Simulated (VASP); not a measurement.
# KZnF3 (Pm-3m) in VASP: further runs, part 2 of 2

VASP 6.6.1.

### Step 4. Single point, PBE

File INCAR:

```
SYSTEM = KZnF3
PREC = Accurate ; ENCUT = 600
EDIFF = 1E-6 ; ISMEAR = 0
SIGMA = 0.01 ; LREAL = .False.
LASPH = .True. ; NELM = 120
ALGO = Normal ; ISIF = 2
LWAVE = .False. ; LCHARG = .False.
GGA = PE ; NBANDS = 29
GGA_COMPAT = .False.
```

File KPOINTS:

```
regular mesh
0
Gamma
  10 10 10
  0 0 0
```

File POSCAR:

```
KZnF3
1.0
    4.0461680383      0.0000000000      0.0000000000
    0.0000000000      4.0461680383      0.0000000000
    0.0000000000      0.0000000000      4.0461680383
K Zn F
1 1 3
Direct
    0.0000000000      0.0000000000      0.0000000000
    0.5000000000      0.5000000000      0.5000000000
    0.5000000000      0.5000000000      0.0000000000
    0.0000000000      0.5000000000      0.5000000000
    0.5000000000      0.0000000000      0.5000000000
```

Potentials or basis: VASP PAW PBE potentials, release 64 (K_sv, Zn, F).

Command:

```bash
cat potpaw_PBE.64/K_sv/POTCAR potpaw_PBE.64/Zn/POTCAR potpaw_PBE.64/F/POTCAR > POTCAR
mpirun -np 1 vasp_std > vasp.out
```

OUTCAR:

```text
SYSTEM = KZnF3
   PREC = Accurate
   ENCUT = 600
   EDIFF = 1E-6
   ISMEAR = 0
   LREAL = .False.
   LASPH = .True.
   NELM = 120
   ISIF = 2
   GGA = PE

 ion  position               nearest neighbor table
   1  0.000  0.000  0.000-
   2  0.500  0.500  0.500-   3 2.02   4 2.02   5 2.02   3 2.02   5 2.02   4 2.02
   3  0.500  0.500  0.000-   2 2.02   2 2.02
   4  0.000  0.500  0.500-   2 2.02   2 2.02
   5  0.500  0.000  0.500-   2 2.02   2 2.02

  LATTYP: Found a simple cubic cell.
[... 969 lines left out ...]
  --------------------------------------------------------------------------------------
  -------------------------------------------------------------------------------------
  Total        2.1219000      2.1219000      2.1219000     -0.0000000     -0.0000000      0.0000000
  in kB       51.3220220     51.3220220     51.3220220     -0.0000000     -0.0000000      0.0000000
  external PRESSURE =      51.3220220 kB  Pullay stress =       0.0000000 kB

 VOLUME and BASIS-vectors are now :
 -----------------------------------------------------------------------------
  energy-cutoff  :      600.00
  volume of cell :       66.24
      direct lattice vectors                 reciprocal lattice vectors
     4.046168038  0.000000000  0.000000000     0.247147422  0.000000000  0.000000000
     0.000000000  4.046168038  0.000000000     0.000000000  0.247147422  0.000000000
     0.000000000  0.000000000  4.046168038     0.000000000  0.000000000  0.247147422

 POSITION                                       TOTAL-FORCE (eV/Angst)
 -----------------------------------------------------------------------------------
      0.00000      0.00000      0.00000         0.000000      0.000000      0.000000
      2.02308      2.02308      2.02308         0.000000      0.000000      0.000000
      2.02308      2.02308      0.00000         0.000000      0.000000      0.000000
      0.00000      2.02308      2.02308         0.000000      0.000000      0.000000
      2.02308      0.00000      2.02308         0.000000      0.000000      0.000000
 -----------------------------------------------------------------------------------
    total drift:                                0.000000     -0.000000     -0.000000

  FREE ENERGIE OF THE ION-ELECTRON SYSTEM (eV)
  ---------------------------------------------------
  free  energy   TOTEN  =       -20.2647764819 eV

  energy  without entropy=      -20.2647764819  energy(sigma->0) =      -20.26477648
```

OSZICAR:

```text
N       E                     dE             d eps       ncg     rms          rms(c)
DAV:   1     0.474969056582E+03    0.47497E+03   -0.23926E+04  3264   0.193E+03
DAV:   2     0.223519669356E+02   -0.45262E+03   -0.42910E+03  3553   0.483E+02
DAV:   3    -0.213184100830E+02   -0.43670E+02   -0.43329E+02  3764   0.152E+02
DAV:   4    -0.224816175208E+02   -0.11632E+01   -0.11598E+01  4854   0.231E+01
DAV:   5    -0.225009725022E+02   -0.19355E-01   -0.19346E-01  4038   0.255E+00    0.115E+01
DAV:   6    -0.202329811909E+02    0.22680E+01   -0.63889E+00  4676   0.348E+01    0.708E+00
DAV:   7    -0.202894474972E+02   -0.56466E-01   -0.13686E+00  3583   0.735E+00    0.454E+00
DAV:   8    -0.203011002155E+02   -0.11653E-01   -0.47044E-01  4357   0.132E+01    0.157E+00
DAV:   9    -0.202669066067E+02    0.34194E-01   -0.81264E-02  4982   0.844E+00    0.525E-01
DAV:  10    -0.202646877606E+02    0.22188E-02   -0.54493E-02  4704   0.515E+00    0.229E-01
DAV:  11    -0.202648735303E+02   -0.18577E-03   -0.88714E-03  3629   0.865E-01    0.122E-01
DAV:  12    -0.202649652952E+02   -0.91765E-04   -0.38084E-04  3708   0.209E-01    0.115E-01
DAV:  13    -0.202647654932E+02    0.19980E-03   -0.11527E-03  4811   0.106E+00    0.186E-02
DAV:  14    -0.202647771213E+02   -0.11628E-04   -0.14562E-04  4174   0.132E-01    0.997E-03
DAV:  15    -0.202647764819E+02    0.63937E-06   -0.69984E-06  4316   0.299E-02
   1 F= -.20264776E+02 E0= -.20264776E+02  d E =-.398418E-30
```

stdout:

```text
POSCAR found type information on POSCAR K ZnF
 POSCAR found :  3 types and       5 ions
 scaLAPACK will be used
 LDA part: xc-table for (Slater+PW92), standard interpolation
 POSCAR, INCAR and KPOINTS ok, starting setup
 FFT: planning ... GRIDC
 FFT: planning ... GRID_SOFT
 FFT: planning ... GRID
 WAVECAR not read
 entering main loop
```

Run time: 94 s. Hardware: 1 thread of AMD EPYC 7R43 (Zen 3), shared host; peak memory 0.23 GiB.

What came out:

| Quantity | Value |
| --- | --- |
| Free energy | -20.2648 eV |
| Pressure | 5.1 GPa |
| Band gap on the k mesh | 3.80 eV (least direct gap 5.67 eV) |

Levels at points of the mesh, in eV from the valence-band top:
```csv
k point,band 19,band 20,band 21,band 22,band 23,band 24
"(0.00, 0.00, 0.00)",-1.87,-1.87,-1.87,3.80,8.69,8.69
"(0.50, 0.00, 0.00)",-1.71,-1.71,-1.58,6.58,8.30,9.64
"(0.50, 0.50, 0.00)",-1.80,-1.53,0.00,8.05,10.12,10.16
"(0.50, 0.50, 0.50)",-1.51,0.00,0.00,8.42,8.42,8.42
```

Caveat: the cell stands under pressure.

### Step 5. Summary

```tsv
level	k mesh	cutoff (eV)	gap on the mesh (eV)	pressure (GPa)
r2SCAN	4 × 4 × 4	660	4.59	0.2
PBE	8 × 8 × 8	600	3.80	5.1
PBE	10 × 10 × 10	600	3.80	5.1
```

Alike in all rows: task single point; potentials or basis VASP PAW PBE potentials, release 64 (K_sv, Zn, F); no spin polarisation; cell as given; smearing gaussian 0.01 eV.

On the cell as given the gap runs from 3.80 eV (PBE) to 4.59 eV (r2SCAN); the meshes differ, which moves gaps too. The pressure there spans 0.2 GPa (r2SCAN) to 5.1 GPa (PBE); a positive pressure means that this level wants a larger cell, a negative one a smaller.

Caveats: the cell stands under pressure (at least some runs); the PAW data sets were made with another functional, which shifts forces and pressure a little (at least some runs).

Total energies depend on the potentials used, so only differences within one code and one set of settings carry meaning.
